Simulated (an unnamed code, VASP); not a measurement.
## MgSe in VASP and in the unnamed code

```
CELL_PARAMETERS angstrom
3.45460 0.00000 0.00000
0.00000 3.45460 0.00000
0.00000 0.00000 3.45460
ATOMIC_POSITIONS crystal
Mg 0.50000 0.50000 0.50000
Se 0.00000 0.00000 0.00000
```

Change from the starting cell: species swapped into the TmRh type (Pm-3m, No. 221).

Alike in both runs: functional PBE; k mesh 4 × 4 × 4; occupations gaussian, width 0.15 eV; no spin polarisation.

The unnamed code relaxed the structure, and its values are those at the end. VASP's run is a single point on that final structure, the one shown.

```csv
,VASP,unnamed code
version,VASP 6.6.1,unnamed code
potentials or method,"VASP PAW PBE potentials, release 64 (Mg, Se), cutoff 600 eV","scalar-relativistic, plane waves, PAW"
valence electrons in the cell,8,26
```

|  | VASP | unnamed code | unnamed code less VASP |
| --- | --- | --- | --- |
| gap on the k mesh at the Fermi level (eV) | none | none | - |
| pressure (GPa) | -0.1 | 0.0 | +0.16 |

A gap of «none» marks a metal or a gap that the smearing closes. VASP's potentials hold 8 valence electrons a cell and the unnamed code's 26, so a difference there can come from the potentials and not from the codes.

The k mesh is coarse, so the values compare programs but aren't converged.

Run times:

|  | VASP | unnamed code |
| --- | --- | --- |
| wall time | not given | 2.6 s |
| run on | 1 core | 1 thread |
| processor | Intel Xeon 6975P-C (Granite Rapids) | Intel Xeon at 2.3 GHz |
| launch command | `mpirun -np 1 vasp_std > vasp.out` | `dft run input.yaml --threads 1 --pin off --max-ram 2304MiB --backend cpu --events-out ev --progress --plain --runs-dir out` |

Each run was timed once on a shared host, so it is rough. The unnamed code's time covers its whole relaxation, of 3 steps. The unnamed code was a development build. These times show the scale of the cost.
